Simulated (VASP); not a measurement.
# TiSi16 (a cell with a defect) in VASP: notebook

Runs on TiSi16 (a cell with a defect). Level: PBE+D3(BJ). Tasks: single point.

All numbers are computed with VASP 6.6.1; they aren't measurements. Logs are shortened: lines on timing, memory, paths and dates and some standing lists are left out, and cuts for length are marked.

**1. The cell of the first run**

The cell holds a defect, 17 atoms: a = 7.679 Å, b = 7.679 Å, c = 7.679 Å, α = 60.00°, β = 60.00°, γ = 60.00°.

**2. Single point, PBE+D3(BJ)**

Contents of INCAR:

```
PREC = Accurate
ENCUT = 400
EDIFF = 1E-6
ISMEAR = -1
SIGMA = 0.02
LREAL = False
LASPH = True
NELM = 120
ALGO = Normal
ISIF = 2
LWAVE = False
LCHARG = False
GGA = PE
IVDW = 12
NELECT = 64.0
NBANDS = 52
GGA_COMPAT = False
```

Contents of KPOINTS:

```
regular mesh
0
Gamma
  2 2 2
```

Contents of POSCAR:

```
TiSi16
1.0
    0.0000000000      5.4300000000      5.4300000000
    5.4300000000      0.0000000000      5.4300000000
    5.4300000000      5.4300000000      0.0000000000
Si Ti
16 1
Direct
    0.0072014733      0.0003644567     -0.0002020258
    0.1400244936      0.1249581952      0.1247018416
    0.0063214549     -0.0007011971      0.5076476059
    0.1276734807      0.1321692449      0.6266773481
    0.0066815838      0.5076769797     -0.0007476980
    0.1278395948      0.6272191529      0.1318093923
    0.0047282689      0.5027341621      0.5023555249
    0.1277792818      0.6262647330      0.6263505525
    0.5023194291      0.0047978821      0.0053336096
    0.6248972376      0.1250858195      0.1246482505
    0.5009487109     -0.0006207182      0.5075304788
    0.6245467772      0.1227322284      0.6422430939
    0.5011026703      0.5078118785     -0.0010214549
    0.6249314917      0.6418716390      0.1228662983
    0.5012118785      0.5057964088      0.5061577348
    0.6341418048      0.6263806630      0.6260198895
    0.7532000921      0.2540295580      0.2541711786
```

Potentials or basis: VASP PAW PBE potentials, release 64 (Si, Ti_sv).

Started as:

```sh
$ cat potpaw_PBE.64/Si/POTCAR potpaw_PBE.64/Ti_sv/POTCAR > POTCAR
$ mpirun -np 1 vasp_std > vasp.out
```

OUTCAR:

```text
PREC = Accurate
   ENCUT = 400
   EDIFF = 1E-6
   ISMEAR = -1
   LREAL = False
   LASPH = True
   NELM = 120
   ISIF = 2
   GGA = PE
   IVDW = 12
   NELECT = 64.0
 IVDW          = 12

 ion  position               nearest neighbor table
   1  0.007  0.000  1.000-   4 2.34   6 2.34  10 2.40   2 2.40  17 2.76
   2  0.140  0.125  0.125-   9 2.27   1 2.40   5 2.40   3 2.40  17 2.43
   3  0.006  0.999  0.508-   8 2.34   4 2.34  12 2.39   2 2.40  17 2.75
   4  0.128  0.132  0.627-   7 2.32   1 2.34   3 2.34  11 2.34
   5  0.007  0.508  0.999-   8 2.34   6 2.34  14 2.39   2 2.40  17 2.75
   6  0.128  0.627  0.132-   7 2.32   1 2.34   5 2.34  13 2.34
   7  0.005  0.503  0.502-   6 2.32   4 2.32   8 2.32  16 2.32
   8  0.128  0.626  0.626-   7 2.32   5 2.34   3 2.34  15 2.34
   9  0.502  0.005  0.005-  10 2.27   2 2.27  14 2.28  12 2.28
  10  0.625  0.125  0.125-   9 2.27   1 2.40  13 2.40  11 2.40  17 2.43
  11  0.501  0.999  0.508-  16 2.34   4 2.34  12 2.39  10 2.40  17 2.75
  12  0.625  0.123  0.642-   9 2.28  11 2.39   3 2.39  15 2.40  17 2.43
  13  0.501  0.508  0.999-  16 2.34   6 2.34  14 2.39  10 2.40  17 2.75
  14  0.625  0.642  0.123-   9 2.28   5 2.39  13 2.39  15 2.40  17 2.43
  15  0.501  0.506  0.506-  16 2.34   8 2.34  12 2.40  14 2.40  17 2.74
  16  0.634  0.626  0.626-   7 2.32  13 2.34  11 2.34  15 2.34
  17  0.753  0.254  0.254-  10 2.43   2 2.43  14 2.43  12 2.43  15 2.74   3 2.75  11 2.75   5 2.75
                            13 2.75   1 2.76

  LATTYP: Found a face centered cubic cell.
 ALAT       =    10.8600000000

  Lattice vectors:

 A1 = (   0.0000000000,   5.4300000000,   5.4300000000)
 A2 = (   5.4300000000,   0.0000000000,   5.4300000000)
 A3 = (   5.4300000000,   5.4300000000,   0.0000000000)

Analysis of symmetry for initial positions (statically):
=====================================================================
 Subroutine PRICEL returns:
 Original cell was already a primitive cell.

 Routine SETGRP: Setting up the symmetry group for a
 face centered cubic supercell.

 Subroutine GETGRP returns: Found  1 space group operations
 (whereof  1 operations were pure point group operations)
 out of a pool of 48 trial point group operations.

The static configuration has the point symmetry C_1 .

Analysis of symmetry for dynamics (positions and initial velocities):
=====================================================================
 Subroutine PRICEL returns:
 Original cell was already a primitive cell.

 Routine SETGRP: Setting up the symmetry group for a
 face centered cubic supercell.

 Subroutine GETGRP returns: Found  1 space group operations
 (whereof  1 operations were pure point group operations)
 out of a pool of 48 trial point group operations.

The dynamic configuration has the point symmetry C_1 .

 Subroutine INISYM returns: Found  1 space group operations
 (whereof  1 operations are pure point group operations),
 and found     1 'primitive' translations

----------------------------------------------------------------------------------------

                                     Primitive cell

  volume of cell :     320.2060

  direct lattice vectors                    reciprocal lattice vectors
     0.000000000  5.430000000  5.430000000    -0.092081031  0.092081031  0.092081031
     5.430000000  0.000000000  5.430000000     0.092081031 -0.092081031  0.092081031
     5.430000000  5.430000000  0.000000000     0.092081031  0.092081031 -0.092081031

  length of vectors
     7.679179644  7.679179644  7.679179644     0.159489025  0.159489025  0.159489025

  position of ions in fractional coordinates (direct lattice)
     0.007201473  0.000364457  0.999797974
     0.140024494  0.124958195  0.124701842
     0.006321455  0.999298803  0.507647606
     0.127673481  0.132169245  0.626677348
     0.006681584  0.507676980  0.999252302
     0.127839595  0.627219153  0.131809392
[... 9 lines left out ...]
     0.634141805  0.626380663  0.626019890
     0.753200092  0.254029558  0.254171179

  ion indices of the primitive-cell ions
   primitive index   ion index
                 1           1
                 2           2
                 3           3
                 4           4
                 5           5
                 6           6
[... 9 lines left out ...]
                16          16
                17          17

----------------------------------------------------------------------------------------

 KPOINTS: regular mesh

Automatic generation of k-mesh.
 Grid dimensions read from file:
 generate k-points for:    2    2    2

 Generating k-lattice:

  Cartesian coordinates                     Fractional coordinates (reciprocal lattice)
    -0.046040516  0.046040516  0.046040516     0.500000000  0.000000000  0.000000000
     0.046040516 -0.046040516  0.046040516     0.000000000  0.500000000  0.000000000
     0.046040516  0.046040516 -0.046040516     0.000000000  0.000000000  0.500000000

  Length of vectors
     0.079744512  0.079744512  0.079744512

  Shift w.r.t. Gamma in fractional coordinates (k-lattice)
     0.000000000  0.000000000  0.000000000

 Subroutine IBZKPT returns following result:
 ===========================================

 Found      8 irreducible k-points:

 Following reciprocal coordinates:
            Coordinates               Weight
  0.000000  0.000000  0.000000      1.000000
  0.500000  0.000000  0.000000      1.000000
  0.000000  0.500000  0.000000      1.000000
  0.000000  0.000000  0.500000      1.000000
  0.500000  0.500000  0.500000      1.000000
  0.500000  0.500000  0.000000      1.000000
  0.000000  0.500000  0.500000      1.000000
  0.500000  0.000000  0.500000      1.000000
   k-points           NKPTS =      8   k-points in BZ     NKDIM =      8   number of bands    NBANDS=     52
   number of dos      NEDOS =    301   number of ions     NIONS =     17
   total plane-waves  NPLWV = 125000
   dimension x,y,z NGX =    50 NGY =   50 NGZ =   50
   dimension x,y,z NGXF=   100 NGYF=  100 NGZF=  100
   ions per type =              16   1
   NGX,Y,Z   is equivalent  to a cutoff of  10.82, 10.82, 10.82 a.u.
   NGXF,Y,Z  is equivalent  to a cutoff of  21.65, 21.65, 21.65 a.u.
 SYSTEM =  unknown system
   PREC   = accura    normal or accurate (medium, high low for compatibility)
[... 16 lines left out ...]
   POTIM  = 0.5000    time-step for ionic-motion
   TEBEG  =    0.0;   TEEND  =   0.0 temperature during run
   PSTRESS=    0.0 pullay stress
   NELECT =      64.0000    total number of electrons
   NUPDOWN=      -1.0000    fix difference up-down
   EMIN   =  10.00;   EMAX   =-10.00  energy-range for DOS
   EFERMI =   0.00;   METHOD = LEGACY
   ISMEAR =    -1;   SIGMA  =   0.02  broadening in eV -4-tet -1-fermi 0-gaus
   EFERMI_NEDOS =   21; number of points for ismear=-14 and -15
   IALGO  =     38    algorithm
   IMIX   =      4    mixing-type and parameters
     AMIX     =   0.40;   BMIX     =  1.00
     AMIX_MAG =   1.60;   BMIX_MAG =  1.00
  volume/ion in A,a.u.               =      18.84       127.11
  Fermi-wavevector in a.u.,A,eV,Ry     =   0.957176  1.808800 12.465458  0.916185
  Thomas-Fermi vector in A             =   2.086170
   LORBIT       =      0    0 simple, 1 ext, 2 COOP (PROOUT), +10 PAW based schemes
   GGA     = PE    functional components
   LHFCALC =     F    Hartree Fock is set to
   AEXX    =    0.0000 exact exchange contribution
   IVDW    =    12    specifies the selected vdW correction
   LEPSILON=     F    determine dielectric tensor
   LRPA    =     F    only Hartree local field effects (RPA)
 non-spin polarized calculation
  energy-cutoff  :      400.00
  volume of cell :      320.21
 maximum number of plane-waves:      5817
   NGX = 25   NGY = 25   NGZ = 25

 number of electron      64.0000001 magnetization

 Free energy of the ion-electron system (eV)
  ---------------------------------------------------
  ext. energy  EPLUGINS =         0.00000000
  ---------------------------------------------------
  free energy    TOTEN  =      -160.42298536 eV

  energy without entropy =     -160.40945804  energy(sigma->0) =     -160.41622170

 E-fermi :   4.6224     XC(G=0):  -9.0618

 val. band max:        4.5923801894   @ k =   0.5000   0.5000   0.0000
 cond. band min:       4.8056054149   @ k =   0.5000   0.5000   0.5000
 fundamental gap:      0.2132252256
 Fermi energy:         4.6224496093

 k-point     1 :       0.0000    0.0000    0.0000
  band No.  band energies     occupation
      1     -51.9441      2.00000
      2     -28.2289      2.00000
      3     -28.2283      2.00000
      4     -28.2274      2.00000
      5      -5.4692      2.00000
      6      -3.2908      2.00000
[... 36 lines left out ...]
     43       8.0684      0.00000
     44       8.0700      0.00000

 k-point     2 :       0.5000    0.0000    0.0000
  band No.  band energies     occupation
      1     -51.9441      2.00000
      2     -28.2289      2.00000
      3     -28.2283      2.00000
      4     -28.2274      2.00000
      5      -4.7410      2.00000
      6      -4.6252      2.00000
[... 36 lines left out ...]
     43       8.5792      0.00000
     44       8.6018      0.00000

 k-point     3 :       0.0000    0.5000    0.0000
  band No.  band energies     occupation
      1     -51.9441      2.00000
      2     -28.2289      2.00000
      3     -28.2283      2.00000
      4     -28.2274      2.00000
      5      -4.7383      2.00000
      6      -4.6288      2.00000
[... 36 lines left out ...]
     43       8.5876      0.00000
     44       8.5921      0.00000

 k-point     4 :       0.0000    0.0000    0.5000
  band No.  band energies     occupation
      1     -51.9441      2.00000
      2     -28.2289      2.00000
      3     -28.2283      2.00000
      4     -28.2274      2.00000
      5      -4.7378      2.00000
      6      -4.6295      2.00000
[... 36 lines left out ...]
     43       8.5842      0.00000
     44       8.5922      0.00000

 k-point     5 :       0.5000    0.5000    0.5000
  band No.  band energies     occupation
      1     -51.9441      2.00000
      2     -28.2289      2.00000
      3     -28.2283      2.00000
      4     -28.2274      2.00000
      5      -4.7407      2.00000
      6      -4.6254      2.00000
[... 36 lines left out ...]
     43       8.5795      0.00000
     44       8.6014      0.00000

 k-point     6 :       0.5000    0.5000    0.0000
  band No.  band energies     occupation
      1     -51.9440      2.00000
      2     -28.2289      2.00000
      3     -28.2283      2.00000
      4     -28.2274      2.00000
      5      -4.4405      2.00000
      6      -4.3850      2.00000
[... 36 lines left out ...]
     43       8.7546      0.00000
     44       9.2141      0.00000

 k-point     7 :       0.0000    0.5000    0.5000
  band No.  band energies     occupation
      1     -51.9440      2.00000
      2     -28.2289      2.00000
      3     -28.2283      2.00000
      4     -28.2274      2.00000
      5      -4.4441      2.00000
      6      -4.3813      2.00000
[... 36 lines left out ...]
     43       8.7494      0.00000
     44       9.2091      0.00000

 k-point     8 :       0.5000    0.0000    0.5000
  band No.  band energies     occupation
      1     -51.9440      2.00000
      2     -28.2289      2.00000
      3     -28.2283      2.00000
      4     -28.2274      2.00000
      5      -4.4409      2.00000
      6      -4.3846      2.00000
[... 36 lines left out ...]
     43       8.7543      0.00000
     44       9.2135      0.00000
 [bands above 44 left out]

------------------------ aborting loop because EDIFF is reached ----------------------------------------

 Edisp (eV)   -5.83782

 E8    (eV) :    -2.4422

  FORCE on cell =-STRESS in cart. coord.  units (eV):
  Direction    XX          YY          ZZ          XY          YZ          ZX
  --------------------------------------------------------------------------------------
  -------------------------------------------------------------------------------------
  Total    -112.19414  -112.20886  -112.20439    -0.02169     0.39332     0.05544
  in kB    -561.37269  -561.44635  -561.42397    -0.10852     1.96800     0.27742
  external pressure =     -561.41 kB  Pullay stress =        0.00 kB

 VOLUME and BASIS-vectors are now :
 -----------------------------------------------------------------------------
  energy-cutoff  :      400.00
  volume of cell :      320.21
      direct lattice vectors                 reciprocal lattice vectors
     0.000000000  5.430000000  5.430000000    -0.092081031  0.092081031  0.092081031
     5.430000000  0.000000000  5.430000000     0.092081031 -0.092081031  0.092081031
     5.430000000  5.430000000  0.000000000     0.092081031  0.092081031 -0.092081031

 POSITION                                       TOTAL-FORCE (eV/Angst)
 -----------------------------------------------------------------------------------
      5.43088      5.46801      0.04108         0.259292      0.001668     -0.000884
      1.35565      1.43746      1.43886        -0.742828      0.769102      0.761595
      8.18272      2.79085      5.46052        -0.013751     -0.244650      0.028988
      4.12054      4.09613      1.41095        -0.251925      0.226916     -0.225953
      8.18263      5.46222      2.79297        -0.006167      0.029508     -0.250248
      4.12153      1.40989      4.09997        -0.247609     -0.227409      0.228477
[... 9 lines left out ...]
      6.80054      6.84268      6.84464         0.217977     -0.247522     -0.241670
      2.75953      5.47003      5.46926         0.052810      0.006131     -0.004179
 -----------------------------------------------------------------------------------
    total drift:                                0.000159      0.000163      0.000185

  FREE ENERGIE OF THE ION-ELECTRON SYSTEM (eV)
  ---------------------------------------------------
  free  energy   TOTEN  =      -166.2608019553 eV

  energy  without entropy=     -166.2472746432  energy(sigma->0) =     -166.25403830
```

It took 3.2 min on 1 thread of Intel Xeon (Emerald Rapids), shared host; peak memory 0.37 GiB.

What came out:

```
Free energy                : -166.2608 eV
Largest force              : 1.313 eV/Å
Dispersion energy per atom : -0.343 eV
```

Forces in eV/Å, atoms in the order of the input:
```
Si   0.259  0.002 -0.001
Si  -0.743  0.769  0.762
Si  -0.014 -0.245  0.029
Si  -0.252  0.227 -0.226
Si  -0.006  0.030 -0.250
Si  -0.248 -0.227  0.228
Si  -0.007  0.000  0.000
Si   0.217  0.243  0.250
Si  -0.038 -0.007  0.000
Si  -0.742 -0.762 -0.766
Si  -0.013 -0.032  0.246
Si   0.766  0.724 -0.724
Si  -0.007  0.251 -0.028
Si   0.775 -0.725  0.724
Si  -0.220 -0.006  0.002
Si   0.218 -0.248 -0.242
Ti   0.053  0.006 -0.004
```

Levels at points of the mesh, in eV from the Fermi level:
```tsv
k point	band 30	band 31	band 32	band 33	band 34	band 35
(0.00, 0.00, 0.00)	-0.27	0.64	0.65	0.65	1.15	1.16
(0.50, 0.00, 0.00)	-0.45	-0.31	-0.22	0.18	0.18	0.87
(0.00, 0.50, 0.00)	-0.45	-0.32	-0.22	0.19	0.19	0.87
(0.00, 0.00, 0.50)	-0.45	-0.32	-0.22	0.19	0.19	0.87
(0.50, 0.50, 0.50)	-0.45	-0.31	-0.22	0.18	0.18	0.87
(0.50, 0.50, 0.00)	-0.46	-0.46	-0.03	-0.03	0.31	0.31
(0.00, 0.50, 0.50)	-0.47	-0.45	-0.04	-0.03	0.31	0.31
(0.50, 0.00, 0.50)	-0.46	-0.46	-0.03	-0.03	0.31	0.31
```

Caveat: the k points lie up to 0.50 Å⁻¹ apart, too coarse for converged energies and pressures of a metal; the cell carries a net charge on a neutralising background, which shifts energy and pressure; the cell is charged against a uniform background, so pressure and absolute levels hang on convention.

**3. Single point, PBE+D3(BJ)**

Contents of INCAR:

```
PREC     = Accurate       # precision mode
ENCUT    = 400            # plane-wave cutoff, eV
EDIFF    = 1E-6           # SCF threshold, eV
ISMEAR   = -1             # smearing method
SIGMA    = 0.02           # smearing width, eV
LREAL    = False          # projectors in reciprocal space
LASPH    = True           # aspherical terms in the spheres
NELM     = 120            # most SCF steps
ALGO     = Normal         # electronic algorithm
ISIF     = 2              # what is computed and relaxed
LWAVE    = False          # write WAVECAR
LCHARG   = False          # write CHGCAR
GGA      = PE             # functional
IVDW     = 12             # dispersion correction
NELECT   = 64.0         
NBANDS   = 52             # bands
GGA_COMPAT= False
```

Contents of KPOINTS:

```
Automatic mesh
0
Gamma
  2 2 2
```

Contents of POSCAR:

```
TiSi16
1.0
    0.0000000000      5.4300000000      5.4300000000
    5.4300000000      0.0000000000      5.4300000000
    5.4300000000      5.4300000000      0.0000000000
Si Ti
16 1
Direct
    0.0122104052     -0.0015654696     -0.0029905157
    0.1351865562      0.1229521179      0.1200604052
    0.0122303867     -0.0011346225      0.4906464088
    0.1335408840      0.1175556169      0.6237440147
    0.0121126151      0.4934542357     -0.0031940147
    0.1326198895      0.6253534070      0.1175664825
   -0.0002415285      0.5003604972      0.4998395028
    0.1330987109      0.6258561694      0.6235425414
    0.5057749540     -0.0009379374     -0.0030753223
    0.6388767956      0.1178633517      0.1181342541
    0.5153469613     -0.0170670350      0.5000248619
    0.6388023020      0.1187271639      0.6235558932
    0.5148031308      0.5009173112     -0.0156193370
    0.6388419890      0.6261110497      0.1175705341
    0.5150435543      0.5020120626      0.4993371087
    0.6373408840      0.6198587477      0.6219657459
    0.3866113260      0.3709941989      0.3712496317
```

Potentials or basis: VASP PAW PBE potentials, release 64 (Si, Ti_sv).

Started as:

```sh
$ cat potpaw_PBE.64/Si/POTCAR potpaw_PBE.64/Ti_sv/POTCAR > POTCAR
$ mpirun -np 1 vasp_std > vasp.out
```

Run time: 2.4 min. Hardware: 1 thread of Intel Xeon (Emerald Rapids), shared host; peak memory 0.38 GiB.

It converged, with:

| Property | Result |
| --- | --- |
| Free energy | -166.2598 eV |
| Largest force | 1.322 eV/Å |
| Dispersion energy per atom | -0.343 eV |

Forces on the atoms (eV/Å):
```
Si  -0.228 -0.254 -0.229
Si   0.001 -0.005  0.001
Si   0.250  0.222 -0.239
Si   0.025 -0.012  0.240
Si   0.233 -0.247  0.230
Si  -0.001  0.253 -0.007
Si   0.764 -0.750 -0.775
Si  -0.248 -0.002 -0.021
Si  -0.238  0.222  0.249
Si   0.239 -0.015  0.029
Si  -0.729  0.758 -0.726
Si   0.008 -0.225  0.011
Si  -0.779 -0.747  0.759
Si  -0.024 -0.001 -0.246
Si   0.735  0.779  0.731
Si   0.006 -0.021  0.006
Ti  -0.013  0.044 -0.012
```

Levels at points of the mesh, in eV from the Fermi level:
```tsv
k point	band 30	band 31	band 32	band 33	band 34	band 35
(0.00, 0.00, 0.00)	-0.27	0.64	0.65	0.65	1.16	1.16
(0.50, 0.00, 0.00)	-0.45	-0.31	-0.22	0.18	0.19	0.87
(0.00, 0.50, 0.00)	-0.45	-0.32	-0.22	0.19	0.19	0.87
(0.00, 0.00, 0.50)	-0.45	-0.31	-0.22	0.18	0.19	0.87
(0.50, 0.50, 0.50)	-0.45	-0.32	-0.22	0.19	0.19	0.87
(0.50, 0.50, 0.00)	-0.46	-0.46	-0.03	-0.03	0.31	0.31
(0.00, 0.50, 0.50)	-0.46	-0.46	-0.03	-0.03	0.31	0.31
(0.50, 0.00, 0.50)	-0.47	-0.46	-0.04	-0.03	0.31	0.31
```

Caveat: the k points lie up to 0.50 Å⁻¹ apart, too coarse for converged energies and pressures of a metal; the cell carries a net charge on a neutralising background, which shifts energy and pressure; the cell is charged against a uniform background, so pressure and absolute levels hang on convention.
